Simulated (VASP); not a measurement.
# TePb (Pm-3m) in VASP: settings compared

TePb is run at these levels: PBE, PBEsol-based global hybrid with 25 % exact exchange; tasks: single point, relaxation of cell and atoms.

Program: VASP 6.6.1. These are calculated values, not measurements. Logs are shortened: lines on timing, memory, paths and dates and some standing lists are left out, and cuts for length are marked.

## Step 1: The cell of the first run

It takes space group Pm-3m (No. 221, cubic). The conventional cell has a = 4.002 Å, b = 4.002 Å, c = 4.002 Å, α = 90.00°, β = 90.00°, γ = 90.00°. Within 4.6 Å of Pb (site symmetry m-3m) lie 8 Te at 3.47 Å and 6 Pb at 4.00 Å. Te (site symmetry m-3m) has 8 Pb at 3.47 Å and 6 Te at 4.00 Å within 4.6 Å.

## Step 2: Single point, PBE

Contents of INCAR:

```
SYSTEM = TePb
PREC     = Accurate       ! precision mode
ENCUT    = 500            ! plane-wave cutoff, eV
EDIFF    = 1E-6           ! SCF threshold, eV
ISMEAR   = -1             ! smearing method
SIGMA    = 0.04           ! smearing width, eV
LREAL    = .False.        ! projectors in reciprocal space
LASPH    = .True.         ! aspherical terms in the spheres
NELM     = 120            ! most SCF steps
ALGO     = Normal         ! electronic algorithm
ISIF     = 2              ! what is computed and relaxed
LWAVE    = .False.        ! write WAVECAR
LCHARG   = .False.        ! write CHGCAR
GGA      = PE             ! functional
NBANDS   = 17             ! bands
GGA_COMPAT= .False.
```

Contents of KPOINTS:

```
Automatic mesh
0
Gamma
  5 5 5
  0 0 0
```

Contents of POSCAR:

```
TePb
1.0
    4.0022870000      0.0000000000      0.0000000000
    0.0000000000      4.0022870000      0.0000000000
    0.0000000000      0.0000000000      4.0022870000
Pb Te
1 1
Direct
    0.0000000000      0.0000000000      0.0000000000
    0.5000000000      0.5000000000      0.5000000000
```

Potentials or basis: VASP PAW PBE potentials, release 64 (Pb_d, Te).

Command:

```
cat potpaw_PBE.64/Pb_d/POTCAR potpaw_PBE.64/Te/POTCAR > POTCAR
mpirun -np 1 vasp_std > vasp.out
```

OUTCAR:

```text
SYSTEM = TePb
   PREC = Accurate
   ENCUT = 500
   EDIFF = 1E-6
   ISMEAR = -1
   LREAL = .False.
   LASPH = .True.
   NELM = 120
   ISIF = 2
   GGA = PE

 ion  position               nearest neighbor table
   1  0.000  0.000  0.000-   2 3.47   2 3.47   2 3.47   2 3.47   2 3.47   2 3.47   2 3.47   2 3.47

   2  0.500  0.500  0.500-   1 3.47   1 3.47   1 3.47   1 3.47   1 3.47   1 3.47   1 3.47   1 3.47

  LATTYP: Found a simple cubic cell.
 ALAT       =     4.0022870000

  Lattice vectors:

 A1 = (   4.0022870000,   0.0000000000,   0.0000000000)
 A2 = (   0.0000000000,   4.0022870000,   0.0000000000)
 A3 = (   0.0000000000,   0.0000000000,   4.0022870000)

Analysis of symmetry for initial positions (statically):
=====================================================================
 Subroutine PRICEL returns:
 Original cell was already a primitive cell.

 Routine SETGRP: Setting up the symmetry group for a
 simple cubic supercell.

 Subroutine GETGRP returns: Found 48 space group operations
 (whereof 48 operations were pure point group operations)
 out of a pool of 48 trial point group operations.

The static configuration has the point symmetry O_h .

Analysis of symmetry for dynamics (positions and initial velocities):
=====================================================================
 Subroutine PRICEL returns:
 Original cell was already a primitive cell.

 Routine SETGRP: Setting up the symmetry group for a
 simple cubic supercell.

 Subroutine GETGRP returns: Found 48 space group operations
 (whereof 48 operations were pure point group operations)
 out of a pool of 48 trial point group operations.

The dynamic configuration has the point symmetry O_h .

 Subroutine INISYM returns: Found 48 space group operations
 (whereof 48 operations are pure point group operations),
 and found     1 'primitive' translations

----------------------------------------------------------------------------------------

                                     Primitive cell

  volume of cell :      64.1098

  direct lattice vectors                    reciprocal lattice vectors
     4.002287000  0.000000000  0.000000000     0.249857144  0.000000000  0.000000000
     0.000000000  4.002287000  0.000000000     0.000000000  0.249857144  0.000000000
     0.000000000  0.000000000  4.002287000     0.000000000  0.000000000  0.249857144

  length of vectors
[... 65 lines left out ...]
   ENCUT  =  500.0 eV  36.75 Ry    6.06 a.u.   7.30  7.30  7.30*2*pi/ulx,y,z
   NELM   =    120;   NELMIN=  2; NELMDL= -5     # of ELM steps
   EDIFF  = 0.1E-05   stopping-criterion for ELM
   LREAL  =      F    real-space projection
   EDIFFG = 0.1E-04   stopping-criterion for IOM
   NSW    =      0    number of steps for IOM
   IBRION =     -1    ionic relax: 0-MD 1-quasi-New 2-CG
   NFREE  =      0    steps in history (QN), initial steepest desc. (CG)
   ISIF   =      2    stress and relaxation
   ISYM   =      2    0-nonsym 1-usesym 2-fastsym
   POTIM  = 0.5000    time-step for ionic-motion
   TEBEG  =    0.0;   TEEND  =   0.0 temperature during run
   PSTRESS=    0.0 pullay stress
   NELECT =      20.0000    total number of electrons
   NUPDOWN=      -1.0000    fix difference up-down
   EMIN   =  10.00;   EMAX   =-10.00  energy-range for DOS
   EFERMI =   0.00;   METHOD = LEGACY
   ISMEAR =    -1;   SIGMA  =   0.04  broadening in eV -4-tet -1-fermi 0-gaus
   EFERMI_NEDOS =   21; number of points for ismear=-14 and -15
   IALGO  =     38    algorithm
   IMIX   =      4    mixing-type and parameters
     AMIX     =   0.40;   BMIX     =  1.00
     AMIX_MAG =   1.60;   BMIX_MAG =  1.00
  volume/ion in A,a.u.               =      32.05       216.32
  Fermi-wavevector in a.u.,A,eV,Ry     =   1.110307  2.098177 16.773027  1.232783
  Thomas-Fermi vector in A             =   2.246857
   LORBIT       =      0    0 simple, 1 ext, 2 COOP (PROOUT), +10 PAW based schemes
   GGA     = PE    functional components
   LHFCALC =     F    Hartree Fock is set to
   AEXX    =    0.0000 exact exchange contribution
   IVDW    =     0    specifies the selected vdW correction
   LEPSILON=     F    determine dielectric tensor
   LRPA    =     F    only Hartree local field effects (RPA)
 non-spin polarized calculation
  energy-cutoff  :      500.00
  volume of cell :       64.11
 maximum number of plane-waves:      1647
 NGX is ok and might be reduce to    30

 number of electron      20.0000009 magnetization

 Free energy of the ion-electron system (eV)
  ---------------------------------------------------
  ext. energy  EPLUGINS =         0.00000000
  ---------------------------------------------------
  free energy    TOTEN  =        -7.05510211 eV

  energy without entropy =       -7.04631535  energy(sigma->0) =       -7.05070873

 E-fermi :   6.2198     XC(G=0):  -9.6891

 val. band max:        6.1376608397   @ k =   0.4000   0.2000   0.0000
 cond. band min:       6.4582483615   @ k =   0.4000   0.4000   0.0000
 fundamental gap:      0.3205875218
 Fermi energy:         6.2198122137

 k-point     1 :       0.0000    0.0000    0.0000
  band No.  band energies     occupation
      1     -10.7235      2.00000
      2     -10.7235      2.00000
      3     -10.6415      2.00000
      4     -10.6415      2.00000
      5     -10.6415      2.00000
      6      -5.8028      2.00000
[... 177 lines left out ...]
      4     -10.6218      2.00000
      5     -10.6218      2.00000
      6      -3.5322      2.00000
[... 9 lines left out ...]
     16      18.0957      0.00000
     17      20.2849      0.00000

------------------------ aborting loop because EDIFF is reached ----------------------------------------

  FORCE on cell =-STRESS in cart. coord.  units (eV):
  Direction    XX          YY          ZZ          XY          YZ          ZX
  --------------------------------------------------------------------------------------
  -------------------------------------------------------------------------------------
  Total       -0.1966326     -0.1966326     -0.1966326     -0.0000000      0.0000000     -0.0000000
  in kB       -4.9140713     -4.9140713     -4.9140713     -0.0000000      0.0000000     -0.0000000
  external PRESSURE =      -4.9140713 kB  Pullay stress =       0.0000000 kB

 VOLUME and BASIS-vectors are now :
 -----------------------------------------------------------------------------
  energy-cutoff  :      500.00
  volume of cell :       64.11
      direct lattice vectors                 reciprocal lattice vectors
     4.002287000  0.000000000  0.000000000     0.249857144  0.000000000  0.000000000
     0.000000000  4.002287000  0.000000000     0.000000000  0.249857144  0.000000000
     0.000000000  0.000000000  4.002287000     0.000000000  0.000000000  0.249857144

 POSITION                                       TOTAL-FORCE (eV/Angst)
 -----------------------------------------------------------------------------------
      0.00000      0.00000      0.00000         0.000000      0.000000      0.000000
      2.00114      2.00114      2.00114         0.000000      0.000000      0.000000
 -----------------------------------------------------------------------------------
    total drift:                                0.000000     -0.000000     -0.000000

  FREE ENERGIE OF THE ION-ELECTRON SYSTEM (eV)
  ---------------------------------------------------
  free  energy   TOTEN  =        -7.0551021129 eV

  energy  without entropy=       -7.0463153459  energy(sigma->0) =       -7.05070873
```

Wall time 9.2 s (1 thread of Intel Xeon Platinum 8259CL at 2.50GHz (Skylake/Cascade Lake), shared host); peak memory 0.17 GiB.

What came out:

- Free energy: -7.0551 eV
- Pressure: -0.5 GPa
- Band gap on the k mesh: zero (bands 10 and 11 overlap by 0.34 eV)

Caveat: semilocal functionals underestimate gaps, and a narrow one can read as zero; spin-orbit coupling is left out, which moves the levels of the heavy elements.

## Step 3: Single point, PBE

Contents of INCAR:

```
ALGO     = Normal         # electronic algorithm
EDIFF    = 1E-6           # SCF threshold, eV
ENCUT    = 500            # plane-wave cutoff, eV
GGA      = PE             # functional
GGA_COMPAT= F            
ISIF     = 2              # what is computed and relaxed
ISMEAR   = 0              # smearing method
LASPH    = T              # aspherical terms in the spheres
LCHARG   = T              # write CHGCAR
LELF     = T              # ELF
LREAL    = F              # projectors in reciprocal space
LVHAR    = T            
LWAVE    = F              # write WAVECAR
NBANDS   = 17             # bands
NELM     = 120            # most SCF steps
PREC     = Accurate       # precision mode
SIGMA    = 0.017          # smearing width, eV
```

Contents of KPOINTS:

```
k-points
0
Gamma
  7 7 7
```

POSCAR is that of step 2.

Potentials or basis: VASP PAW PBE potentials, release 64 (Pb_d, Te).

Command:

```
cat potpaw_PBE.64/Pb_d/POTCAR potpaw_PBE.64/Te/POTCAR > POTCAR
mpirun -np 1 vasp_std > vasp.out
```

Wall time 19 s (1 thread of Intel Xeon Platinum 8259CL at 2.50GHz (Skylake/Cascade Lake), shared host); peak memory 0.17 GiB.

It converged, with:

```
Free energy            : -7.0520 eV
Pressure               : 0.0 GPa
Band gap on the k mesh : zero (bands 10 and 11 overlap by 0.80 eV)
```

Levels at points of the mesh, in eV from the Fermi level:
```tsv
k point	band 8	band 9	band 10	band 11	band 12	band 13
(0.00, 0.00, 0.00)	-1.57	-1.57	-1.57	4.00	4.00	5.22
```

Caveat: spin-orbit coupling is left out, which moves the levels of the heavy elements.

## Step 4: Single point, PBE, non-collinear spin, zero start, spin-orbit coupling

Contents of INCAR:

```
SYSTEM = TePb
ALGO = Normal ; EDIFF = 1E-6
ENCUT = 500 ; GGA = PE
GGA_COMPAT = .FALSE. ; ISIF = 2
ISMEAR = -1 ; LASPH = .TRUE.
LCHARG = .FALSE. ; LORBIT = 11
LORBMOM = .TRUE. ; LREAL = .FALSE.
LSORBIT = .TRUE. ; LWAVE = .FALSE.
MAGMOM = 0 0 0 0 0 0 ; NBANDS = 32
NELM = 200 ; PREC = Accurate
SIGMA = 0.05
```

Contents of KPOINTS:

```
k-points
0
G
  5 5 5
  0 0 0
```

POSCAR is that of step 3.

Potentials or basis: VASP PAW PBE potentials, release 64 (Pb_d, Te).

Command:

```
cat potpaw_PBE.64/Pb_d/POTCAR potpaw_PBE.64/Te/POTCAR > POTCAR
mpirun -np 1 vasp_ncl > vasp.out
```

OUTCAR:

```text
SYSTEM = TePb
   EDIFF = 1E-6
   ENCUT = 500
   GGA = PE
   ISIF = 2
   ISMEAR = -1
   LASPH = .TRUE.
   LORBIT = 11
   LREAL = .FALSE.
   LSORBIT = .TRUE.
   NELM = 200
   PREC = Accurate

 ion  position               nearest neighbor table
   1  0.000  0.000  0.000-   2 3.47   2 3.47   2 3.47   2 3.47   2 3.47   2 3.47   2 3.47   2 3.47

   2  0.500  0.500  0.500-   1 3.47   1 3.47   1 3.47   1 3.47   1 3.47   1 3.47   1 3.47   1 3.47

  LATTYP: Found a simple cubic cell.
 ALAT       =     4.0022870000

  Lattice vectors:

 A1 = (   4.0022870000,   0.0000000000,   0.0000000000)
 A2 = (   0.0000000000,   4.0022870000,   0.0000000000)
 A3 = (   0.0000000000,   0.0000000000,   4.0022870000)

Analysis of symmetry for initial positions (statically):
=====================================================================
 Subroutine PRICEL returns:
 Original cell was already a primitive cell.

 Routine SETGRP: Setting up the symmetry group for a
 simple cubic supercell.

 Subroutine GETGRP returns: Found 48 space group operations
 (whereof 48 operations were pure point group operations)
 out of a pool of 48 trial point group operations.

The static configuration has the point symmetry O_h .

Analysis of symmetry for dynamics (positions and initial velocities):
=====================================================================
 Subroutine PRICEL returns:
 Original cell was already a primitive cell.

 Routine SETGRP: Setting up the symmetry group for a
 simple cubic supercell.

 Subroutine GETGRP returns: Found 48 space group operations
 (whereof 48 operations were pure point group operations)
 out of a pool of 48 trial point group operations.

The dynamic configuration has the point symmetry O_h .

Analysis of structural, dynamic, and magnetic symmetry:
=====================================================================
 Subroutine PRICEL returns:
 Original cell was already a primitive cell.

 Routine SETGRP: Setting up the symmetry group for a
[... 546 lines left out ...]
  1        -0.000   0.000  -0.000
  2        -0.000  -0.000  -0.000
 ----------------------------------------
           -0.000   0.000  -0.000

 orbital moment (z)

 # of ion     p       d       tot
 ----------------------------------------
  1        -0.000   0.000  -0.000
  2         0.000   0.000   0.000
 ----------------------------------------
           -0.000   0.000  -0.000

 Spin-Orbit-Coupling matrix elements

 Ion:    1  E_soc:     -0.9378050
 l=   1
     0.0000000    -0.0890531    -0.0890531
    -0.0890531     0.0000000    -0.0890531
    -0.0890531    -0.0890531     0.0000000
 l=   2
     0.0000000    -0.0133949     0.0000000    -0.0133949    -0.0538529
    -0.0133949     0.0000000    -0.0403897    -0.0133949    -0.0134632
     0.0000000    -0.0403897     0.0000000    -0.0403897     0.0000000
    -0.0133949    -0.0133949    -0.0403897     0.0000000    -0.0134632
    -0.0538529    -0.0134632     0.0000000    -0.0134632     0.0000000
 l=   3
     0.0000000     0.0000000     0.0000000     0.0000000     0.0000000     0.0000000     0.0000000
     0.0000000     0.0000000     0.0000000     0.0000000     0.0000000     0.0000000     0.0000000
     0.0000000     0.0000000     0.0000000     0.0000000     0.0000000     0.0000000     0.0000000
     0.0000000     0.0000000     0.0000000     0.0000000     0.0000000     0.0000000     0.0000000
     0.0000000     0.0000000     0.0000000     0.0000000     0.0000000     0.0000000     0.0000000
     0.0000000     0.0000000     0.0000000     0.0000000     0.0000000     0.0000000     0.0000000
     0.0000000     0.0000000     0.0000000     0.0000000     0.0000000     0.0000000     0.0000000

 Ion:    2  E_soc:     -0.2292087
 l=   1
     0.0000000    -0.0381948    -0.0381948
    -0.0381948     0.0000000    -0.0381948
    -0.0381948    -0.0381948     0.0000000
 l=   2
     0.0000000     0.0000347     0.0000000     0.0000347    -0.0000413
     0.0000347     0.0000000    -0.0000310     0.0000347    -0.0000103
     0.0000000    -0.0000310     0.0000000    -0.0000310     0.0000000
     0.0000347     0.0000347    -0.0000310     0.0000000    -0.0000103
    -0.0000413    -0.0000103     0.0000000    -0.0000103     0.0000000
 l=   3
     0.0000000     0.0000000     0.0000000     0.0000000     0.0000000     0.0000000     0.0000000
     0.0000000     0.0000000     0.0000000     0.0000000     0.0000000     0.0000000     0.0000000
     0.0000000     0.0000000     0.0000000     0.0000000     0.0000000     0.0000000     0.0000000
     0.0000000     0.0000000     0.0000000     0.0000000     0.0000000     0.0000000     0.0000000
     0.0000000     0.0000000     0.0000000     0.0000000     0.0000000     0.0000000     0.0000000
     0.0000000     0.0000000     0.0000000     0.0000000     0.0000000     0.0000000     0.0000000
     0.0000000     0.0000000     0.0000000     0.0000000     0.0000000     0.0000000     0.0000000

 total charge

# of ion       s       p       d       tot
------------------------------------------
    1        1.452   0.558   9.827  11.837
    2        1.396   1.931   0.018   3.346
--------------------------------------------------
tot          2.848   2.489   9.846  15.183

 magnetization (x)

# of ion       s       p       d       tot
------------------------------------------
    1       -0.000  -0.000  -0.000  -0.000
    2       -0.000   0.000   0.000   0.000
--------------------------------------------------
tot         -0.000   0.000  -0.000  -0.000

 magnetization (y)

# of ion       s       p       d       tot
------------------------------------------
    1        0.000   0.000   0.000   0.000
    2        0.000   0.000   0.000   0.000
--------------------------------------------------
tot          0.000   0.000   0.000   0.000

 magnetization (z)

# of ion       s       p       d       tot
------------------------------------------
    1       -0.000   0.000   0.000  -0.000
    2        0.000  -0.000   0.000  -0.000
--------------------------------------------------
tot         -0.000  -0.000   0.000  -0.000
```

OSZICAR:

```text
N       E                     dE             d eps       ncg     rms          rms(c)
DAV:   1     0.191076276959E+03    0.19108E+03   -0.85986E+03   640   0.122E+03
DAV:   2     0.104543371443E+02   -0.18062E+03   -0.17299E+03   664   0.345E+02
DAV:   3    -0.695814217893E+01   -0.17412E+02   -0.16852E+02   824   0.123E+02
DAV:   4    -0.772827924172E+01   -0.77014E+00   -0.76850E+00   808   0.271E+01
DAV:   5    -0.776577924148E+01   -0.37500E-01   -0.37498E-01   944   0.593E+00    0.402E+00
DAV:   6    -0.761774881704E+01    0.14803E+00   -0.27304E-01   888   0.410E+00    0.258E+00
DAV:   7    -0.761597174138E+01    0.17771E-02   -0.67911E-02   816   0.123E+00    0.146E+00
DAV:   8    -0.761605005611E+01   -0.78315E-04   -0.36090E-03   800   0.551E-01    0.697E-01
DAV:   9    -0.761634404533E+01   -0.29399E-03   -0.18230E-03   800   0.455E-01    0.105E-01
DAV:  10    -0.761629955512E+01    0.44490E-04   -0.49400E-04   856   0.175E-01    0.364E-02
DAV:  11    -0.761630841105E+01   -0.88559E-05   -0.63305E-05   752   0.505E-02    0.190E-02
DAV:  12    -0.761630962540E+01   -0.12143E-05   -0.11590E-05   768   0.262E-02    0.675E-03
DAV:  13    -0.761630853391E+01    0.10915E-05   -0.54751E-06   712   0.142E-02    0.256E-03
DAV:  14    -0.761630832036E+01    0.21355E-06   -0.73157E-07   520   0.786E-03
   1 F= -.76163083E+01 E0= -.76108555E+01  d E =-.109056E-01  mag=     0.0000     0.0000    -0.0000
```

Wall time 43 s (1 thread of Intel Xeon Platinum 8259CL at 2.50GHz (Skylake/Cascade Lake), shared host); peak memory 0.28 GiB.

What came out:

* Free energy: -7.6163 eV
* Pressure: 0.0 GPa
* Net moment: 0.00 μB per cell
* Valence electrons inside the program's atomic spheres: Pb 11.84; Te 3.35

Moments on the atoms (μB; x, y, z):
```
Pb  0.00 0.00 0.00
Te  0.00 0.00 0.00
```

[end of part 1 of 2]

The gap in the log of VASP goes by the Fermi energy; the results here count the filled bands.